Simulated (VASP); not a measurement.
# Sn (Immm) in VASP: further runs, part 2 of 2

VASP 6.6.1.

## Step 3: Single point, PBEsol-based screened hybrid with 25 % exact exchange

This run uses another cell than the first one, of 26.48 Å³/atom.

File POSCAR:

```
Sn
1.0
   -1.6359227109      1.9508242223      2.0744457303
    1.6359227109     -1.9508242223      2.0744457303
    1.6359227109      1.9508242223     -2.0744457303
Sn
1
Direct
    0.0000000000      0.0000000000      0.0000000000
```

File INCAR.step1:

```
PREC = Accurate ; ENCUT = 400
EDIFF = 1E-5 ; ISMEAR = -1
SIGMA = 0.05 ; LREAL = False
LASPH = True ; NELM = 120
ALGO = Normal ; ISIF = 2
LWAVE = True ; LCHARG = False
GGA = PE ; NBANDS = 13
GGA_COMPAT = False
```

File INCAR.step2:

```
PREC = Accurate ; ENCUT = 400
EDIFF = 1E-6 ; ISMEAR = -1
SIGMA = 0.05 ; LREAL = False
LASPH = True ; NELM = 120
ALGO = Normal ; ISIF = 2
LWAVE = False ; LCHARG = False
GGA = PS ; LHFCALC = True
AEXX = 0.25 ; HFSCREEN = 0.207
PRECFOCK = Normal ; ISTART = 1
NBANDS = 13 ; GGA_COMPAT = False
```

File KPOINTS:

```
regular mesh
0
Gamma
  6 6 6
```

Potentials or basis: VASP PAW PBE potentials, release 64 (Sn_d).

Command:

```console
$ cat potpaw_PBE.64/Sn_d/POTCAR > POTCAR
$ cp INCAR.step1 INCAR
$ mpirun -np 1 vasp_std > vasp.out
$ cp INCAR.step2 INCAR
$ mpirun -np 1 vasp_std > vasp.out
```

OUTCAR:

```text
PREC = Accurate
   ENCUT = 400
   EDIFF = 1E-6
   ISMEAR = -1
   LREAL = False
   LASPH = True
   NELM = 120
   ISIF = 2
   GGA = PS
   LHFCALC = True
   AEXX = 0.25
   HFSCREEN = 0.207
   PRECFOCK = Normal
   ISTART = 1

 ion  position               nearest neighbor table
   1  0.000  0.000  0.000-

  LATTYP: Found a body centered orthorhombic cell.
 ALAT       =     3.2718454218
 B/A-ratio  =     1.1924916803
 C/A-ratio  =     1.2680585192

  Lattice vectors:

 A1 = (  -1.6359227109,   1.9508242223,   2.0744457303)
 A2 = (   1.6359227109,  -1.9508242223,   2.0744457303)
 A3 = (   1.6359227109,   1.9508242223,  -2.0744457303)

Analysis of symmetry for initial positions (statically):
=====================================================================
 Subroutine PRICEL returns:
 Original cell was already a primitive cell.

 Routine SETGRP: Setting up the symmetry group for a
 body centered orthorhombic supercell.

 Subroutine GETGRP returns: Found  8 space group operations
 (whereof  8 operations were pure point group operations)
 out of a pool of  8 trial point group operations.

The static configuration has the point symmetry D_2h.

Analysis of symmetry for dynamics (positions and initial velocities):
=====================================================================
 Subroutine PRICEL returns:
 Original cell was already a primitive cell.

 Routine SETGRP: Setting up the symmetry group for a
 body centered orthorhombic supercell.

 Subroutine GETGRP returns: Found  8 space group operations
 (whereof  8 operations were pure point group operations)
 out of a pool of  8 trial point group operations.

The dynamic configuration has the point symmetry D_2h.

 Subroutine INISYM returns: Found  8 space group operations
 (whereof  8 operations are pure point group operations),
 and found     1 'primitive' translations
[... 124 lines left out ...]
   NKREDZ  =     1    reduce k-point grid by
   AEXX    =    0.2500 exact exchange contribution
   HFSCREEN=    0.2070 screening length (either q_TF or 0.3 A-1)
   HFSCREENC=   0.2070 screening length for correlation (either q_TF or 0.3 A-1)
   ENCUTFOCK=  -1.0 apply spherical cutoff to Coloumb kernel
   IVDW    =     0    specifies the selected vdW correction
   LEPSILON=     F    determine dielectric tensor
   LRPA    =     F    only Hartree local field effects (RPA)
 non-spin polarized calculation
  energy-cutoff  :      400.00
  volume of cell :       26.48
 maximum number of plane-waves:       497
 NGX is ok and might be reduce to    24
  NGX = 18; NGY = 18; NGZ = 18

 number of electron      14.0000003 magnetization

 Free energy of the ion-electron system (eV)
  ---------------------------------------------------
  ext. energy  EPLUGINS =         0.00000000
  ---------------------------------------------------
  free energy    TOTEN  =        -4.60857741 eV

  energy without entropy =       -4.60610135  energy(sigma->0) =       -4.60733938

 E-fermi :   8.5504     XC(G=0):  -8.7535

 val. band max:        8.5113902824   @ k =   0.3333   0.3333   0.1667
 cond. band min:       8.8577110366   @ k =   0.1667   0.3333  -0.0000
 fundamental gap:      0.3463207542
 Fermi energy:         8.5504184971

 k-point     1 :       0.0000    0.0000    0.0000
  band No.  band energies     occupation
      1     -15.6152      2.00000
      2     -15.5340      2.00000
      3     -15.5311      2.00000
      4     -15.5157      2.00000
      5     -15.3946      2.00000
      6      -4.4920      2.00000
      7      15.8437      0.00000
      8      15.9910      0.00000
      9      18.8874      0.00000
     10      19.3335      0.00000
     11      20.5282      0.00000
     12      21.3455      0.00000
     13      22.3719      0.00000
[... 354 lines left out ...]
  band No.  band energies     occupation
      1     -15.5777      2.00000
      2     -15.5407      2.00000
      3     -15.4426      2.00000
      4     -15.4307      2.00000
      5     -15.3756      2.00000
      6       2.4649      2.00000
      7       4.5723      2.00000
      8       8.0639      1.99988
      9       8.9418      0.00080
     10      22.3455      0.00000
     11      22.9046      0.00000
     12      23.8532      0.00000
     13      25.2322      0.00000

 [... further k-points ...]

------------------------ aborting loop because EDIFF is reached ----------------------------------------

  FORCE on cell =-STRESS in cart. coord.  units (eV):
  Direction    XX          YY          ZZ          XY          YZ          ZX
  --------------------------------------------------------------------------------------
  -------------------------------------------------------------------------------------
  Total       -0.0075582     -0.0082634     -0.0080050      0.0000000      0.0000000      0.0000000
  in kB       -0.4572810     -0.4999514     -0.4843179      0.0000000      0.0000000      0.0000000
  external PRESSURE =      -0.4805168 kB  Pullay stress =       0.0000000 kB

 VOLUME and BASIS-vectors are now :
 -----------------------------------------------------------------------------
  energy-cutoff  :      400.00
  volume of cell :       26.48
      direct lattice vectors                 reciprocal lattice vectors
    -1.635922711  1.950824222  2.074445730     0.000000000  0.256301923  0.241028238
     1.635922711 -1.950824222  2.074445730     0.305637911  0.000000000  0.241028238
     1.635922711  1.950824222 -2.074445730     0.305637911  0.256301923  0.000000000

 POSITION                                       TOTAL-FORCE (eV/Angst)
 -----------------------------------------------------------------------------------
      0.00000      0.00000      0.00000         0.000000     -0.000000     -0.000000
 -----------------------------------------------------------------------------------
    total drift:                               -0.000000     -0.000000     -0.000001

  FREE ENERGIE OF THE ION-ELECTRON SYSTEM (eV)
  ---------------------------------------------------
  free  energy   TOTEN  =        -4.6085774129 eV

  energy  without entropy=       -4.6061013550  energy(sigma->0) =       -4.60733938
```

OSZICAR.step1:

```text
N       E                     dE             d eps       ncg     rms          rms(c)
DAV:   1     0.710352297355E+02    0.71035E+02   -0.62809E+03  1259   0.141E+03
DAV:   2     0.100490391415E+01   -0.70030E+02   -0.67795E+02  1271   0.298E+02
DAV:   3    -0.364465528822E+01   -0.46496E+01   -0.46245E+01  1464   0.673E+01
DAV:   4    -0.373444427856E+01   -0.89789E-01   -0.89770E-01  1386   0.980E+00
DAV:   5    -0.373782555304E+01   -0.33813E-02   -0.33812E-02  1580   0.182E+00    0.141E+00
DAV:   6    -0.372820430459E+01    0.96212E-02   -0.94937E-03  1531   0.173E+00    0.786E-01
DAV:   7    -0.372490962280E+01    0.32947E-02   -0.63819E-03  1531   0.135E+00    0.101E-01
DAV:   8    -0.372478279436E+01    0.12683E-03   -0.64978E-04  1456   0.430E-01    0.227E-02
DAV:   9    -0.372478200098E+01    0.79338E-06   -0.10072E-05  1094   0.469E-02
   1 F= -.37247820E+01 E0= -.37233797E+01  d E =-.280451E-02
```

It took 42 min on 1 thread of Intel Xeon Platinum 8259CL at 2.50GHz (Skylake/Cascade Lake), shared host; peak memory 0.25 GiB.

What came out:

```yaml
Free_energy: -4.6086 eV
Pressure: 0.0 GPa
Band_gap_on_the_k_mesh: zero (bands 7 and 8 overlap by 9.86 eV)
```

Levels at points of the mesh, in eV from the Fermi level:
```csv
k point,band 3,band 4,band 5,band 6,band 7,band 8,band 9,band 10,band 11,band 12
"(0.00, 0.00, 0.00)",-24.08,-24.07,-23.95,-13.04,7.29,7.44,10.34,10.78,11.98,12.80
"(0.50, 0.00, 0.00)",-24.05,-23.99,-23.90,-8.59,-5.88,6.43,8.44,11.17,11.61,12.05
"(0.00, 0.50, 0.00)",-24.00,-23.91,-23.90,-6.93,-5.34,3.61,5.07,8.06,8.12,13.32
"(0.50, 0.50, 0.00)",-23.98,-23.91,-23.89,-6.57,-5.14,2.89,4.09,7.14,7.22,15.67
"(0.50, 0.50, 0.50)",-23.92,-23.91,-23.88,-4.00,-2.81,-1.72,2.76,3.01,6.46,20.04
```

Caveat: the k points lie up to 0.41 Å⁻¹ apart, too coarse for converged energies and pressures of a metal; the PAW data sets were made with another functional, which shifts forces and pressure a little; spin-orbit coupling is left out, which moves the levels of the heavy elements.

The gap in the log of VASP goes by the Fermi energy; the results here count the filled bands.